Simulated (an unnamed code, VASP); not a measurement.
B2Te: VASP beside the unnamed code

INCAR

```
SYSTEM = B2Te
PREC = Accurate ; ENCUT = 500
EDIFF = 1E-6 ; ISMEAR = 0
SIGMA = 0.1 ; LREAL = .False.
LASPH = .True. ; NELM = 120
ALGO = Normal ; ISIF = 2
LWAVE = .False. ; LCHARG = .False.
GGA = PE ; NBANDS = 13
GGA_COMPAT = .False.
```

KPOINTS

```
Automatic mesh
0
Gamma
  8 8 8
  0 0 0
```

Contents of POSCAR:

```
B2Te
1.0
   -1.6517331466      1.6517331466      4.0519078752
    1.6517331466     -1.6517331466      4.0519078752
    1.6517331466      1.6517331466     -4.0519078752
B Te
2 1
Direct
    0.6650000000      0.6650000000      0.0000000000
    0.3350000000      0.3350000000      0.0000000000
    0.0000000000      0.0000000000      0.0000000000
```

Input for the unnamed code:

```yaml
crystal:
  lattice:
    - [-1.6517331466, 1.6517331466, 4.0519078752]
    - [1.6517331466, -1.6517331466, 4.0519078752]
    - [1.6517331466, 1.6517331466, -4.0519078752]
  atoms:
    - { symbol: B, position: [0.665, 0.665, 0.0] }
    - { symbol: B, position: [0.335, 0.335, 0.0] }
    - { symbol: Te, position: [0.0, 0.0, 0.0] }
basis:
  ecutwfc: 420
kpoints:
  mp_grid: { grid: [8, 8, 8] }
hamiltonian:
  xc: pbe
scf:
  occupations: { method: gaussian, width: 0.1 }
  lower_state_search: "off"
output:
  forces: true
  stress: true
  eigenvalues: true
```

Alike in both runs: task single point; functional PBE; k mesh 8 × 8 × 8; occupations gaussian, width 0.1 eV; no spin polarisation.

|  | VASP | unnamed code |
| --- | --- | --- |
| version | VASP 6.6.1 | unnamed code |
| potentials or method | VASP PAW PBE potentials, release 64 (B, Te) | scalar-relativistic, plane waves, PAW |
| plane-wave cutoff (eV) | 500 | 420 |
| valence electrons in the cell | 12 | 22 |

The unnamed code gave:

| Property | Result |
| --- | --- |
| gap on the k mesh at the Fermi level (eV) | none |
| pressure (GPa) | -4.7 |
| traceless stress, the component that is largest in VASP (GPa) | -4.82 |
| rms of the force components (eV/Å) | 0.193 |

Question: What did VASP give for the same quantities?

Answer: gap on the k mesh at the Fermi level (eV): none; pressure (GPa): -4.7; traceless stress, the component that is largest in VASP (GPa): -4.79; rms of the force components (eV/Å): 0.193.

Atom by atom the forces differ by 0.000 eV/Å (rms over components). A gap of «none» marks a metal or a gap that the smearing closes. The functional is the same, so the differences come from potentials, cutoffs and numerics. VASP's potentials hold 12 valence electrons a cell and the unnamed code's 22, so a difference there can come from the potentials and not from the codes.

Neither program's run includes spin-orbit coupling.

How long it took:

- unnamed code: 4.7 s of wall time on 1 thread of an Intel Xeon Platinum 8259CL (Skylake/Cascade Lake), started by `dft run input.yaml --threads 1 --pin off --max-ram 2560MiB --backend cpu --events-out ev --progress --plain --runs-dir out`.

Each time is that of a single run on a host shared with other jobs, which can slow it. A time includes anything else that the run computed. The unnamed code was a development build. These times show the scale of the cost.
